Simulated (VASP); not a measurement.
# Yb (P6_3/mmc) in VASP: further runs

The runs below take Yb through single point, with PBE.

All numbers are computed with VASP 6.6.1; they aren't measurements. Logs are shortened: lines on timing, memory, paths and dates and some standing lists are left out, and cuts for length are marked.

### Step 1. The cell of the first run

The structure is hexagonal, space group P6_3/mmc (No. 194). The conventional cell has a = 3.299 Å, b = 3.299 Å, c = 5.407 Å, α = 90.00°, β = 90.00°, γ = 120.00°. Yb (site symmetry -6m2) has 12 Yb at 3.30 to 3.31 Å within 4.3 Å.

This isn't the form of Yb at room conditions, which is fcc.

### Step 2. Single point, PBE

Input file INCAR:

```
  ALGO = Normal
  EDIFF = 1E-6
  ENCUT = 520
  GGA = PE
  ISIF = 2
  ISMEAR = -1
  LASPH = True
  LCHARG = True
  LELF = True
  LREAL = False
  LVHAR = True
  LWAVE = False
  NBANDS = 31
  NELM = 100
  PREC = Accurate
  SIGMA = 0.1
```

Input file KPOINTS:

```
k-points
0
Gamma
  13 13 7
```

Input file POSCAR:

```
Yb
1.0
    3.2994191108      0.0000000000      0.0000000000
   -1.6497095554      2.8573807677      0.0000000000
    0.0000000000      0.0000000000      5.4074331820
Yb
2
Direct
    0.3333333333      0.6666666667      0.2500000000
    0.6666666667      0.3333333333      0.7500000000
```

Potentials or basis: VASP PAW PBE potentials, release 64 (Yb).

Run with:

```
$ cat potpaw_PBE.64/Yb/POTCAR > POTCAR
$ mpirun -np 1 vasp_std > vasp.out
```

OUTCAR:

```text
EDIFF = 1E-6
   ENCUT = 520
   GGA = PE
   ISIF = 2
   ISMEAR = -1
   LASPH = True
   LREAL = False
   NELM = 100
   PREC = Accurate

 ion  position               nearest neighbor table
   1  0.333  0.667  0.250-   2 3.31   2 3.31   2 3.31   2 3.31   2 3.31   2 3.31
   2  0.667  0.333  0.750-   1 3.31   1 3.31   1 3.31   1 3.31   1 3.31   1 3.31

  LATTYP: Found a hexagonal cell.
 ALAT       =     3.2994191108
 C/A-ratio  =     1.6389046073

  Lattice vectors:

 A1 = (   3.2994191108,   0.0000000000,   0.0000000000)
 A2 = (  -1.6497095554,   2.8573807677,   0.0000000000)
 A3 = (   0.0000000000,   0.0000000000,   5.4074331820)

Analysis of symmetry for initial positions (statically):
=====================================================================
 Subroutine PRICEL returns:
 Original cell was already a primitive cell.

 Routine SETGRP: Setting up the symmetry group for a
 hexagonal supercell.

 Subroutine GETGRP returns: Found 24 space group operations
 (whereof 12 operations were pure point group operations)
 out of a pool of 24 trial point group operations.

The static configuration has the point symmetry D_3d.
 The point group associated with its full space group is D_6h.

Analysis of symmetry for dynamics (positions and initial velocities):
=====================================================================
 Subroutine PRICEL returns:
 Original cell was already a primitive cell.

 Routine SETGRP: Setting up the symmetry group for a
 hexagonal supercell.

 Subroutine GETGRP returns: Found 24 space group operations
 (whereof 12 operations were pure point group operations)
 out of a pool of 24 trial point group operations.

The dynamic configuration has the point symmetry D_3d.
 The point group associated with its full space group is D_6h.

 Subroutine INISYM returns: Found 24 space group operations
 (whereof 12 operations are pure point group operations),
 and found     1 'primitive' translations

----------------------------------------------------------------------------------------

                                     Primitive cell

  volume of cell :      50.9796

  direct lattice vectors                    reciprocal lattice vectors
     3.299419111  0.000000000  0.000000000     0.303083654  0.174985429  0.000000000
    -1.649709555  2.857380768  0.000000000     0.000000000  0.349970858  0.000000000
     0.000000000  0.000000000  5.407433182     0.000000000  0.000000000  0.184930625

  length of vectors
     3.299419111  3.299419111  5.407433182     0.349970858  0.349970858  0.184930625

  position of ions in fractional coordinates (direct lattice)
     0.333333333  0.666666667  0.250000000
     0.666666667  0.333333333  0.750000000

  ion indices of the primitive-cell ions
   primitive index   ion index
                 1           1
                 2           2

----------------------------------------------------------------------------------------

 KPOINTS: k-points

Automatic generation of k-mesh.
 Grid dimensions read from file:
 generate k-points for:   13   13    7

 Generating k-lattice:

  Cartesian coordinates                     Fractional coordinates (reciprocal lattice)
     0.023314127  0.013460418  0.000000000     0.076923077  0.000000000  0.000000000
     0.000000000  0.026920835  0.000000000     0.000000000  0.076923077  0.000000000
     0.000000000  0.000000000  0.026418661     0.000000000  0.000000000  0.142857143

  Length of vectors
     0.026920835  0.026920835  0.026418661

  Shift w.r.t. Gamma in fractional coordinates (k-lattice)
     0.000000000  0.000000000  0.000000000

 Subroutine IBZKPT returns following result:
 ===========================================

 Found     84 irreducible k-points:

 Following reciprocal coordinates:
            Coordinates               Weight
  0.000000  0.000000  0.000000      1.000000
  0.076923 -0.000000  0.000000      6.000000
  0.153846 -0.000000  0.000000      6.000000
  0.230769 -0.000000  0.000000      6.000000
  0.307692 -0.000000  0.000000      6.000000
  0.384615  0.000000  0.000000      6.000000
[... 16 lines left out ...]
  0.076923 -0.000000  0.142857     12.000000
  0.153846 -0.000000  0.142857     12.000000
 [... further k-points ...]
   k-points           NKPTS =     84   k-points in BZ     NKDIM =     84   number of bands    NBANDS=     31
   number of dos      NEDOS =    301   number of ions     NIONS =      2
   total plane-waves  NPLWV =  31360
   dimension x,y,z NGX =    28 NGY =   28 NGZ =   40
   dimension x,y,z NGXF=    56 NGYF=   56 NGZF=   80
   ions per type =               2
   NGX,Y,Z   is equivalent  to a cutoff of  14.11, 14.11, 12.30 a.u.
   NGXF,Y,Z  is equivalent  to a cutoff of  28.22, 28.22, 24.60 a.u.
 SYSTEM =  unknown system
   PREC   = accura    normal or accurate (medium, high low for compatibility)
   ISTART =      0    job   : 0-new  1-cont  2-samecut
   ICHARG =      2    charge: 1-file 2-atom 10-const
   ISPIN  =      1    spin polarized calculation?
   LNONCOLLINEAR =      F non collinear calculations
   LSORBIT =      F    spin-orbit coupling
   LASPH  =      T    aspherical Exc in radial PAW
   ENCUT  =  520.0 eV  38.22 Ry    6.18 a.u.   6.13  6.13 10.05*2*pi/ulx,y,z
   NELM   =    100;   NELMIN=  2; NELMDL= -5     # of ELM steps
   EDIFF  = 0.1E-05   stopping-criterion for ELM
   LREAL  =      F    real-space projection
   EDIFFG = 0.1E-04   stopping-criterion for IOM
   NSW    =      0    number of steps for IOM
   IBRION =     -1    ionic relax: 0-MD 1-quasi-New 2-CG
   NFREE  =      0    steps in history (QN), initial steepest desc. (CG)
   ISIF   =      2    stress and relaxation
   ISYM   =      2    0-nonsym 1-usesym 2-fastsym
   POTIM  = 0.5000    time-step for ionic-motion
   TEBEG  =    0.0;   TEEND  =   0.0 temperature during run
   PSTRESS=    0.0 pullay stress
   NELECT =      48.0000    total number of electrons
   NUPDOWN=      -1.0000    fix difference up-down
   EMIN   =  10.00;   EMAX   =-10.00  energy-range for DOS
   EFERMI =   0.00;   METHOD = LEGACY
   ISMEAR =    -1;   SIGMA  =   0.10  broadening in eV -4-tet -1-fermi 0-gaus
   EFERMI_NEDOS =   21; number of points for ismear=-14 and -15
   IALGO  =     38    algorithm
   IMIX   =      4    mixing-type and parameters
     AMIX     =   0.40;   BMIX     =  1.00
     AMIX_MAG =   1.60;   BMIX_MAG =  1.00
  volume/ion in A,a.u.               =      25.49       172.01
  Fermi-wavevector in a.u.,A,eV,Ry     =   1.604561  3.032181 35.029792  2.574617
  Thomas-Fermi vector in A             =   2.701046
   LORBIT       =      0    0 simple, 1 ext, 2 COOP (PROOUT), +10 PAW based schemes
   GGA     = PE    functional components
   LHFCALC =     F    Hartree Fock is set to
   AEXX    =    0.0000 exact exchange contribution
   IVDW    =     0    specifies the selected vdW correction
   LEPSILON=     F    determine dielectric tensor
   LRPA    =     F    only Hartree local field effects (RPA)
 non-spin polarized calculation
  energy-cutoff  :      520.00
  volume of cell :       50.98
 maximum number of plane-waves:      1388
 NGX is ok and might be reduce to    28

 number of electron      48.0000008 magnetization

 Free energy of the ion-electron system (eV)
  ---------------------------------------------------
  ext. energy  EPLUGINS =         0.00000000
  ---------------------------------------------------
  free energy    TOTEN  =        -6.68969525 eV

  energy without entropy =       -6.54569871  energy(sigma->0) =       -6.61769698

 E-fermi :   2.6907     XC(G=0): -11.0959

 val. band max:        2.6728328151   @ k =   0.3077   0.3077   0.4286
 cond. band min:       2.6997278774   @ k =   0.3077   0.3077   0.4286
 fundamental gap:      0.0268950623
 Fermi energy:         2.6907171522

 k-point     1 :       0.0000    0.0000    0.0000
  band No.  band energies     occupation
      1     -48.8759      2.00000
      2     -48.7998      2.00000
      3     -21.6766      2.00000
      4     -20.8176      2.00000
      5     -20.8176      2.00000
      6     -20.6926      2.00000
[... 23 lines left out ...]
     30       6.7280      0.00000
     31       7.7659      0.00000

 k-point     2 :       0.0769   -0.0000    0.0000
  band No.  band energies     occupation
      1     -48.8719      2.00000
      2     -48.7979      2.00000
      3     -21.6577      2.00000
      4     -20.8638      2.00000
      5     -20.8318      2.00000
      6     -20.7411      2.00000
[... 23 lines left out ...]
     30       6.9054      0.00000
     31       7.4501      0.00000

 k-point     3 :       0.1538   -0.0000    0.0000
  band No.  band energies     occupation
      1     -48.8608      2.00000
      2     -48.7925      2.00000
      3     -21.6033      2.00000
      4     -20.9913      2.00000
      5     -20.8713      2.00000
      6     -20.8698      2.00000
[... 23 lines left out ...]
     30       6.8111      0.00000
     31       7.1102      0.00000

 k-point     4 :       0.2308   -0.0000    0.0000
  band No.  band energies     occupation
      1     -48.8447      2.00000
      2     -48.7854      2.00000
      3     -21.5200      2.00000
      4     -21.1700      2.00000
      5     -21.0452      2.00000
      6     -20.9212      2.00000
[... 23 lines left out ...]
     30       7.4028      0.00000
     31       7.4667      0.00000

 k-point     5 :       0.3077   -0.0000    0.0000
  band No.  band energies     occupation
      1     -48.8266      2.00000
      2     -48.7787      2.00000
      3     -21.4188      2.00000
      4     -21.3574      2.00000
      5     -21.2196      2.00000
      6     -20.9737      2.00000
[... 23 lines left out ...]
     30       8.2628      0.00000
     31       8.5779      0.00000
[... 542 lines left out ...]
     30       9.3859      0.00000
     31       9.5550      0.00000

 k-point    22 :       0.0000    0.0000    0.1429
  band No.  band energies     occupation
      1     -48.8721      2.00000
      2     -48.8036      2.00000
      3     -21.6316      2.00000
      4     -20.8115      2.00000
      5     -20.8115      2.00000
      6     -20.7398      2.00000
[... 23 lines left out ...]
     30       6.5923      0.00000
     31       8.0256      0.00000

 k-point    23 :       0.0769   -0.0000    0.1429
  band No.  band energies     occupation
      1     -48.8683      2.00000
      2     -48.8015      2.00000
      3     -21.6149      2.00000
      4     -20.8566      2.00000
      5     -20.8253      2.00000
      6     -20.7784      2.00000
[... 23 lines left out ...]
     30       6.7496      0.00000
     31       7.8529      0.00000

 k-point    24 :       0.1538   -0.0000    0.1429
  band No.  band energies     occupation
      1     -48.8575      2.00000
      2     -48.7959      2.00000
      3     -21.5678      2.00000
      4     -20.9811      2.00000
      5     -20.9017      2.00000
      6     -20.8625      2.00000
[... 23 lines left out ...]
     30       7.1076      0.00000
     31       7.5312      0.00000

 [... further k-points ...]
[... 5 lines left out ...]
  --------------------------------------------------------------------------------------
  -------------------------------------------------------------------------------------
  Total       10.5561416     10.5561416     10.7165499      0.0000000      0.0000000      0.0000000
  in kB      331.7561841    331.7561841    336.7974619      0.0000000      0.0000000      0.0000000
  external PRESSURE =     333.4366100 kB  Pullay stress =       0.0000000 kB

 VOLUME and BASIS-vectors are now :
 -----------------------------------------------------------------------------
  energy-cutoff  :      520.00
  volume of cell :       50.98
      direct lattice vectors                 reciprocal lattice vectors
     3.299419111  0.000000000  0.000000000     0.303083654  0.174985429  0.000000000
    -1.649709555  2.857380768  0.000000000     0.000000000  0.349970858  0.000000000
     0.000000000  0.000000000  5.407433182     0.000000000  0.000000000  0.184930625

 POSITION                                       TOTAL-FORCE (eV/Angst)
 -----------------------------------------------------------------------------------
     -0.00000      1.90492      1.35186         0.000000     -0.000000      0.000000
      1.64971      0.95246      4.05557        -0.000000      0.000000      0.000000
 -----------------------------------------------------------------------------------
    total drift:                               -0.000000      0.000000     -0.000000

  FREE ENERGIE OF THE ION-ELECTRON SYSTEM (eV)
  ---------------------------------------------------
  free  energy   TOTEN  =        -6.6896952521 eV

  energy  without entropy=       -6.5456987056  energy(sigma->0) =       -6.61769698
```

Wall time 3.8 min (1 thread of Intel Xeon 6975P-C (Granite Rapids), shared host); peak memory 0.25 GiB.

Results:

```
Free energy            : -6.6897 eV
Pressure               : 33.3 GPa
Band gap on the k mesh : zero (bands 24 and 25 overlap by 0.36 eV)
```

Caveat: the cell stands under pressure; spin-orbit coupling is left out, which moves the levels of the heavy elements. Spin polarisation is off, so any magnetic state and its effect on volume and gap are missing.

### Step 3. Single point, PBE

Input file INCAR:

```
SYSTEM = Yb
PREC = Accurate
ENCUT = 520
EDIFF = 1E-6
ISMEAR = -1
SIGMA = 0.1
LREAL = .False.
LASPH = .True.
NELM = 80
ALGO = Normal
ISIF = 2
LWAVE = .False.
LCHARG = .False.
GGA = PE
NBANDS = 31
```

Input file KPOINTS:

```
Automatic mesh
0
Gamma
  13 13 7
  0 0 0
```

POSCAR is that of step 2.

Potentials or basis: VASP PAW PBE potentials, release 64 (Yb).

Run with:

```
$ cat potpaw_PBE.64/Yb/POTCAR > POTCAR
$ mpirun -np 1 vasp_std > vasp.out
```

It took 3.4 min on 1 thread of Intel Xeon 6975P-C (Granite Rapids), shared host; peak memory 0.25 GiB.

It converged, with:

```yaml
Free_energy: -6.6897 eV
Pressure: 33.3 GPa
Band_gap_on_the_k_mesh: zero (bands 24 and 25 overlap by 0.36 eV)
```

Stress tensor (GPa, compression positive):
```
33.18  0.00  0.00
 0.00 33.18  0.00
 0.00  0.00 33.68
```

Levels at points of the mesh, in eV from the Fermi level:
| k point | band 21 | band 22 | band 23 | band 24 | band 25 | band 26 | band 27 | band 28 |
| --- | --- | --- | --- | --- | --- | --- | --- | --- |
| (0.00, 0.00, 0.00) | -0.47 | -0.47 | -0.44 | -0.44 | 1.60 | 3.18 | 3.21 | 3.21 |

Caveat: the cell stands under pressure; spin-orbit coupling is left out, which moves the levels of the heavy elements. Spin polarisation is off, so any magnetic state and its effect on volume and gap are missing.

The gap in the log of VASP goes by the Fermi energy; the results here count the filled bands.